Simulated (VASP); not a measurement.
# CuSi16 (a cell with a defect) in VASP: a series of runs

The runs below take CuSi16 (a cell with a defect) through single point, with PBEsol.

Everything below comes from runs of VASP 6.6.1. Logs are shortened: lines on timing, memory, paths and dates and some standing lists are left out, and cuts for length are marked.

### Step 1. The cell of the first run

The cell holds a defect, 17 atoms: a = 7.679 Å, b = 7.679 Å, c = 7.679 Å, α = 60.00°, β = 60.00°, γ = 60.00°.

### Step 2. Single point, PBEsol, collinear spin, zero start

INCAR

```
SYSTEM = CuSi16
PREC = Accurate
ENCUT = 520
EDIFF = 1E-6
ISMEAR = -1
SIGMA = 0.02
LREAL = Auto
LASPH = .True.
NELM = 150
ALGO = Normal
ISIF = 2
LWAVE = .False.
LCHARG = .True.
ISPIN = 2
MAGMOM = 0 0 0 0 0 0 0 0 0 0 0 0 0 0 0 0 0
LORBIT = 11
LMAXMIX = 4
GGA = PS
LELF = .True.
LVHAR = .True.
NBANDS = 56
```

KPOINTS

```
regular mesh
0
Gamma
  2 2 2
  0 0 0
```

POSCAR

```
CuSi16
1.0
    0.0000000000      5.4300000000      5.4300000000
    5.4300000000      0.0000000000      5.4300000000
    5.4300000000      5.4300000000      0.0000000000
Si Cu
16 1
Direct
   -0.0108006446      0.0311433702     -0.0098590239
    0.1255546961      0.1314928177      0.1264821363
    0.0080615101     -0.0064615101      0.4995075506
    0.1255547882      0.1314881215      0.6170938306
    0.0062088398      0.5037944751      0.0071635359
    0.1128481584      0.6602223757      0.1137713628
    0.0062224678      0.5037900552      0.4834469613
    0.1417253223      0.6212308471      0.6188387661
    0.4985740331     -0.0064639042      0.0090046041
    0.6161540516      0.1314908840      0.1264870166
    0.4985818600     -0.0064651013      0.4995081952
    0.6349934622      0.0937610497      0.6359382136
    0.4825220074      0.5037918048      0.0071616022
    0.6178969613      0.6212297422      0.1426557090
    0.5113533149      0.4647024862      0.5122816759
    0.6178919890      0.6212273481      0.6188461326
    0.8118621547      0.5631597606      0.8128017495
```

Potentials or basis: VASP PAW PBE potentials, release 64 (Si, Cu).

Command:

```
> cat potpaw_PBE.64/Si/POTCAR potpaw_PBE.64/Cu/POTCAR > POTCAR
> mpirun -np 1 vasp_std > vasp.out
```

OUTCAR:

```text
SYSTEM = CuSi16
   PREC = Accurate
   ENCUT = 520
   EDIFF = 1E-6
   ISMEAR = -1
   LREAL = Auto
   LASPH = .True.
   NELM = 150
   ISIF = 2
   ISPIN = 2
   LORBIT = 11
   GGA = PS

 ion  position               nearest neighbor table
   1  0.989  0.031  0.990-   6 2.33  10 2.34   2 2.34   4 2.34
   2  0.126  0.131  0.126-   5 2.34   9 2.34   3 2.34   1 2.34
   3  0.008  0.994  0.500-   8 2.34   2 2.34   4 2.34  12 2.34
   4  0.126  0.131  0.617-   7 2.34  11 2.34   3 2.34   1 2.34
   5  0.006  0.504  0.007-   6 2.33   2 2.34  17 2.35  14 2.44   8 2.44
   6  0.113  0.660  0.114-   1 2.33  13 2.33   5 2.33   7 2.33
   7  0.006  0.504  0.483-   6 2.33   4 2.34  17 2.35  16 2.44   8 2.44
   8  0.142  0.621  0.619-  15 2.33   3 2.34  17 2.35   5 2.44   7 2.44
   9  0.499  0.994  0.009-  14 2.34  10 2.34   2 2.34  12 2.34
  10  0.616  0.131  0.126-  13 2.34   9 2.34  11 2.34   1 2.34
  11  0.499  0.994  0.500-  16 2.34  10 2.34   4 2.34  12 2.34
  12  0.635  0.094  0.636-  15 2.33   9 2.34  11 2.34   3 2.34
  13  0.483  0.504  0.007-   6 2.33  10 2.34  17 2.35  14 2.44  16 2.44
  14  0.618  0.621  0.143-  15 2.33   9 2.34  17 2.35  13 2.44   5 2.44
  15  0.511  0.465  0.512-  12 2.33  14 2.33  16 2.33   8 2.33
  16  0.618  0.621  0.619-  15 2.33  11 2.34  17 2.35  13 2.44   7 2.44
  17  0.812  0.563  0.813-  14 2.35  16 2.35   8 2.35  13 2.35   5 2.35   7 2.35

  LATTYP: Found a face centered cubic cell.
 ALAT       =    10.8600000000

  Lattice vectors:

 A1 = (   0.0000000000,   5.4300000000,   5.4300000000)
 A2 = (   5.4300000000,   0.0000000000,   5.4300000000)
 A3 = (   5.4300000000,   5.4300000000,   0.0000000000)

Analysis of symmetry for initial positions (statically):
=====================================================================
 Subroutine PRICEL returns:
 Original cell was already a primitive cell.

 Routine SETGRP: Setting up the symmetry group for a
 face centered cubic supercell.

 Subroutine GETGRP returns: Found  2 space group operations
 (whereof  1 operations were pure point group operations)
 out of a pool of 48 trial point group operations.

The static configuration has the point symmetry C_1 .
 The point group associated with its full space group is C_1h.

Analysis of symmetry for dynamics (positions and initial velocities):
=====================================================================
 Subroutine PRICEL returns:
 Original cell was already a primitive cell.

 Routine SETGRP: Setting up the symmetry group for a
 face centered cubic supercell.

 Subroutine GETGRP returns: Found  2 space group operations
 (whereof  1 operations were pure point group operations)
 out of a pool of 48 trial point group operations.

[... 172 lines left out ...]
  ---------------------------------------------------
  free energy    TOTEN  =       -93.48167135 eV

  energy without entropy =      -93.47432546  energy(sigma->0) =      -93.47799841

 E-fermi :   6.7804     XC(G=0):  -9.8232

 val. band max:        6.7445860035   @ k =   0.0000   0.0000   0.0000
 cond. band min:       6.7995559576   @ k =   0.0000   0.5000   0.0000
 fundamental gap:      0.0549699541
 Fermi energy:         6.7804299502

 spin component 1

 k-point     1 :       0.0000    0.0000    0.0000
  band No.  band energies     occupation
      1      -6.0128      1.00000
      2      -3.6606      1.00000
      3      -3.5808      1.00000
      4      -3.5808      1.00000
      5      -3.5644      1.00000
      6      -2.0599      1.00000
[... 301 lines left out ...]
     48      10.2699      0.00000
     49      10.2847      0.00000
 Fermi energy:         6.7804299502

 spin component 2

 k-point     1 :       0.0000    0.0000    0.0000
  band No.  band energies     occupation
      1      -6.0128      1.00000
      2      -3.6606      1.00000
      3      -3.5808      1.00000
      4      -3.5808      1.00000
      5      -3.5644      1.00000
      6      -2.0599      1.00000
[... 301 lines left out ...]
     48      10.2699      0.00000
     49      10.2847      0.00000
 [bands above 49 left out]

------------------------ aborting loop because EDIFF is reached ----------------------------------------

  FORCE on cell =-STRESS in cart. coord.  units (eV):
  Direction    XX          YY          ZZ          XY          YZ          ZX
  --------------------------------------------------------------------------------------
  -------------------------------------------------------------------------------------
  Total        4.7131465      4.7096397      4.7096397     -0.6684631     -0.6657736      0.6684631
  in kB       23.5826189     23.5650726     23.5650726     -3.3447106     -3.3312533      3.3447105
  external PRESSURE =      23.5709214 kB  Pullay stress =       0.0000000 kB

 VOLUME and BASIS-vectors are now :
 -----------------------------------------------------------------------------
  energy-cutoff  :      520.00
  volume of cell :      320.21
      direct lattice vectors                 reciprocal lattice vectors
     0.000000000  5.430000000  5.430000000    -0.092081031  0.092081031  0.092081031
     5.430000000  0.000000000  5.430000000     0.092081031 -0.092081031  0.092081031
     5.430000000  5.430000000  0.000000000     0.092081031  0.092081031 -0.092081031

 POSITION                                       TOTAL-FORCE (eV/Angst)
 -----------------------------------------------------------------------------------
      5.54557     10.74782      5.54046        -0.011435      0.010807     -0.010807
      1.40080      1.36856      1.39577         0.002491     -0.004017      0.001442
      8.10724      2.75610      5.43869        -0.002185      0.001890     -0.002185
      4.06480      4.03258      1.39574         0.003064     -0.001940      0.001940
      2.77450      0.07261      2.76932         0.004736      0.015689      0.005022
      4.20279      1.23054      4.19777         0.014151     -0.012816      0.012816
[... 9 lines left out ...]
      6.73360      6.71549      6.72842        -0.004175     -0.014152     -0.003247
      7.47147      8.82192      7.46637        -0.000645     -0.000048      0.000048
 -----------------------------------------------------------------------------------
    total drift:                                0.001965      0.001807      0.005587

  FREE ENERGIE OF THE ION-ELECTRON SYSTEM (eV)
  ---------------------------------------------------
  free  energy   TOTEN  =       -93.4816713537 eV

  energy  without entropy=      -93.4743254567  energy(sigma->0) =      -93.47799841

 total charge

# of ion       s       p       d       tot
------------------------------------------
    1        0.741   0.955   0.000   1.696
    2        0.743   0.954   0.000   1.697
    3        0.743   0.954   0.000   1.697
    4        0.743   0.954   0.000   1.697
    5        0.738   0.948   0.000   1.686
    6        0.752   0.939   0.000   1.691
[... 9 lines left out ...]
   16        0.738   0.948   0.000   1.686
   17        0.510   0.477   9.211  10.199
--------------------------------------------------
tot         12.386  15.673   9.211  37.270

 magnetization (x)

# of ion       s       p       d       tot
------------------------------------------
    1        0.000   0.000   0.000   0.000
    2        0.000   0.000   0.000   0.000
    3        0.000   0.000   0.000   0.000
    4       -0.000  -0.000   0.000  -0.000
    5        0.000   0.000   0.000   0.000
    6       -0.000   0.000   0.000  -0.000
[... 9 lines left out ...]
   16       -0.000  -0.000   0.000  -0.000
   17       -0.000  -0.000  -0.000  -0.000
--------------------------------------------------
tot          0.000  -0.000  -0.000  -0.000
```

stdout:

```text
POSCAR found type information on POSCAR SiCu
 POSCAR found :  2 types and      17 ions
 scaLAPACK will be used
 -----------------------------------------------------------------------------
|                                                                             |
|                                                                             |
|     You enforced a specific xc type in the INCAR file but a different       |
|     I HOPE YOU KNOW WHAT YOU ARE DOING!                                     |
|                                                                             |
 -----------------------------------------------------------------------------

 LDA part: xc-table for (Slater+PW92), standard interpolation
 POSCAR, INCAR and KPOINTS ok, starting setup
 FFT: planning ... GRIDC
 FFT: planning ... GRID_SOFT
 FFT: planning ... GRID
 WAVECAR not read
 entering main loop
```

Wall time 4.7 min (1 thread of AMD EPYC 9R45 (Zen 5), shared host); peak memory 0.67 GiB.

What came out:

```
Free energy                                           : -93.4817 eV
Pressure                                              : 2.4 GPa
Largest force                                         : 0.024 eV/Å
Net moment                                            : 0.00 μB per cell
Valence electrons inside the program's atomic spheres : Si 1.70, 1.69 (each value once); Cu 10.20
```

Forces in eV/Å, atoms in the order of the input:
```
Si  -0.011  0.011 -0.011
Si   0.002 -0.004  0.001
Si  -0.002  0.002 -0.002
Si   0.003 -0.002  0.002
Si   0.005  0.016  0.005
Si   0.014 -0.013  0.013
Si  -0.013 -0.004  0.004
Si  -0.004  0.003  0.014
Si  -0.003  0.001 -0.001
Si   0.002 -0.001  0.004
Si  -0.002  0.002 -0.002
Si   0.009 -0.010  0.010
Si   0.005 -0.005 -0.016
Si   0.015  0.004 -0.004
Si  -0.014  0.014 -0.014
Si  -0.004 -0.014 -0.003
Cu  -0.001  0.000  0.000
```

Levels at points of the mesh, in eV from the Fermi level:
Spin up:
| k point | band 33 | band 34 | band 35 | band 36 | band 37 | band 38 | band 39 | band 40 | band 41 | band 42 |
| --- | --- | --- | --- | --- | --- | --- | --- | --- | --- | --- |
| (0.00, 0.00, 0.00) | -1.60 | -1.60 | -0.96 | -0.68 | -0.51 | -0.41 | -0.41 | -0.04 | -0.04 | 0.18 |
| (0.50, 0.00, 0.00) | -2.47 | -1.51 | -1.47 | -1.35 | -1.17 | 0.12 | 0.48 | 0.53 | 0.73 | 0.81 |
| (0.00, 0.50, 0.00) | -2.66 | -1.38 | -1.38 | -0.96 | -0.96 | 0.02 | 0.43 | 0.91 | 0.91 | 0.95 |
| (0.00, 0.00, 0.50) | -2.47 | -1.51 | -1.47 | -1.35 | -1.17 | 0.12 | 0.48 | 0.53 | 0.73 | 0.81 |
| (0.50, 0.50, 0.00) | -2.27 | -2.13 | -1.94 | -1.91 | -1.61 | 0.17 | 0.27 | 1.35 | 1.53 | 1.65 |
| (0.00, 0.50, 0.50) | -2.27 | -2.13 | -1.94 | -1.91 | -1.61 | 0.17 | 0.27 | 1.35 | 1.53 | 1.65 |
Spin down:
```
           k point  band 33  band 34  band 35  band 36  band 37  band 38  band 39  band 40  band 41  band 42
(0.00, 0.00, 0.00)    -1.60    -1.60    -0.96    -0.68    -0.51    -0.41    -0.41    -0.04    -0.04     0.18
(0.50, 0.00, 0.00)    -2.47    -1.51    -1.47    -1.35    -1.17     0.12     0.48     0.53     0.73     0.81
(0.00, 0.50, 0.00)    -2.66    -1.38    -1.38    -0.96    -0.96     0.02     0.43     0.91     0.91     0.95
(0.00, 0.00, 0.50)    -2.47    -1.51    -1.47    -1.35    -1.17     0.12     0.48     0.53     0.73     0.81
(0.50, 0.50, 0.00)    -2.27    -2.13    -1.94    -1.91    -1.61     0.17     0.27     1.35     1.53     1.65
(0.00, 0.50, 0.50)    -2.27    -2.13    -1.94    -1.91    -1.61     0.17     0.27     1.35     1.53     1.65
```

Caveat: the k points lie up to 0.50 Å⁻¹ apart; no moment was typed at the start, so none could form; the PAW data sets were made with another functional, which shifts forces and pressure a little.

### Step 3. Single point, PBEsol, collinear spin, zero start

Changes to INCAR since step 2:

```diff
@@ -12,3 +12,3 @@
 LWAVE = .False.
-LCHARG = .True.
+LCHARG = .False.
 ISPIN = 2
@@ -18,4 +18,2 @@
 GGA = PS
-LELF = .True.
-LVHAR = .True.
 NBANDS = 56
```

KPOINTS

```
Automatic mesh
0
Gamma
  2 2 2
  0 0 0
```

POSCAR

```
CuSi16
1.0
    0.0000000000      5.4300000000      5.4300000000
    5.4300000000      0.0000000000      5.4300000000
    5.4300000000      5.4300000000      0.0000000000
Si Cu
16 1
Direct
    0.0074614180     -0.0176190608      0.0063428177
    0.1267579190      0.1160221915      0.1257065378
    0.0092699816     -0.0015268877      0.4987504604
    0.1429250460      0.1177883978      0.6180836096
   -0.0095850829      0.4890782689     -0.0106403315
    0.1140458564      0.6127331492      0.1130101289
    0.0074675875      0.5060580110      0.4826578269
    0.1267543278      0.6254279926      0.6163022099
    0.4998059853     -0.0015161142      0.0082093002
    0.6191641805      0.1177619705      0.1418748619
    0.5125431860      0.0112194291      0.5114923573
    0.6362035912      0.1348604972      0.6351378453
    0.4836889503      0.5061051565      0.0063963168
    0.6173529466      0.6254299263      0.1257046961
    0.4998047882      0.5079329650      0.4987600368
    0.6191510129      0.6416033149      0.6180440147
    0.8131430018      0.3118487109      0.8121185083
```

Potentials or basis: VASP PAW PBE potentials, release 64 (Si, Cu).

Command:

```
> cat potpaw_PBE.64/Si/POTCAR potpaw_PBE.64/Cu/POTCAR > POTCAR
> mpirun -np 1 vasp_std > vasp.out
```

It took 6.5 min on 1 thread of AMD EPYC 9R45 (Zen 5), shared host; peak memory 0.69 GiB.

Results (log left out):

- Free energy: -93.4817 eV
- Pressure: 2.3 GPa
- Largest force: 0.027 eV/Å
- Net moment: 0.00 μB per cell
- Valence electrons inside the program's atomic spheres: Si 1.69, 1.70 (each value once); Cu 10.20

Forces on the atoms (eV/Å):
```
Si  -0.003  0.016 -0.005
Si  -0.002 -0.001  0.000
Si   0.000  0.000  0.001
Si  -0.015  0.003  0.003
Si   0.011  0.010  0.010
Si  -0.015 -0.015 -0.014
Si  -0.003 -0.005  0.016
Si  -0.002  0.000 -0.001
Si   0.001  0.001  0.000
Si   0.004  0.001 -0.014
Si   0.016  0.016  0.015
Si  -0.008 -0.009 -0.010
Si   0.013 -0.002 -0.002
Si  -0.001 -0.001 -0.001
Si   0.001 -0.001  0.001
Si   0.003 -0.013  0.002
Cu   0.000  0.000  0.000
```

Stress tensor (GPa, compression positive):
```
2.35 0.33 0.33
0.33 2.35 0.33
0.33 0.33 2.35
```

Levels at points of the mesh, in eV from the Fermi level:
Spin up:
```
           k point  band 35  band 36  band 37  band 38  band 39  band 40
(0.00, 0.00, 0.00)    -0.96    -0.68    -0.51    -0.41    -0.41    -0.04
(0.50, 0.00, 0.00)    -1.46    -1.35    -1.17     0.12     0.48     0.53
(0.00, 0.50, 0.00)    -1.46    -1.35    -1.17     0.12     0.48     0.53
(0.00, 0.00, 0.50)    -1.46    -1.35    -1.17     0.12     0.48     0.53
(0.50, 0.50, 0.50)    -1.37    -0.96    -0.96     0.02     0.43     0.91
(0.50, 0.50, 0.00)    -1.94    -1.91    -1.61     0.17     0.27     1.35
(0.00, 0.50, 0.50)    -1.94    -1.91    -1.61     0.17     0.27     1.35
(0.50, 0.00, 0.50)    -1.94    -1.91    -1.61     0.17     0.27     1.35
```
Spin down:
```
           k point  band 33  band 34  band 35  band 36  band 37  band 38  band 39  band 40  band 41  band 42
(0.00, 0.00, 0.00)    -1.60    -1.60    -0.96    -0.68    -0.51    -0.41    -0.41    -0.04    -0.04     0.18
(0.50, 0.00, 0.00)    -2.47    -1.51    -1.46    -1.35    -1.17     0.12     0.48     0.53     0.73     0.81
(0.00, 0.50, 0.00)    -2.47    -1.51    -1.46    -1.35    -1.17     0.12     0.48     0.53     0.73     0.81
(0.00, 0.00, 0.50)    -2.47    -1.51    -1.46    -1.35    -1.17     0.12     0.48     0.53     0.73     0.81
(0.50, 0.50, 0.50)    -2.66    -1.37    -1.37    -0.96    -0.96     0.02     0.43     0.91     0.91     0.95
(0.50, 0.50, 0.00)    -2.27    -2.13    -1.94    -1.91    -1.61     0.17     0.27     1.35     1.53     1.65
(0.00, 0.50, 0.50)    -2.27    -2.13    -1.94    -1.91    -1.61     0.17     0.27     1.35     1.53     1.65
(0.50, 0.00, 0.50)    -2.27    -2.13    -1.94    -1.91    -1.61     0.17     0.27     1.35     1.53     1.65
```

Caveat: the k points lie up to 0.50 Å⁻¹ apart; no moment was typed at the start, so none could form; the PAW data sets were made with another functional, which shifts forces and pressure a little.
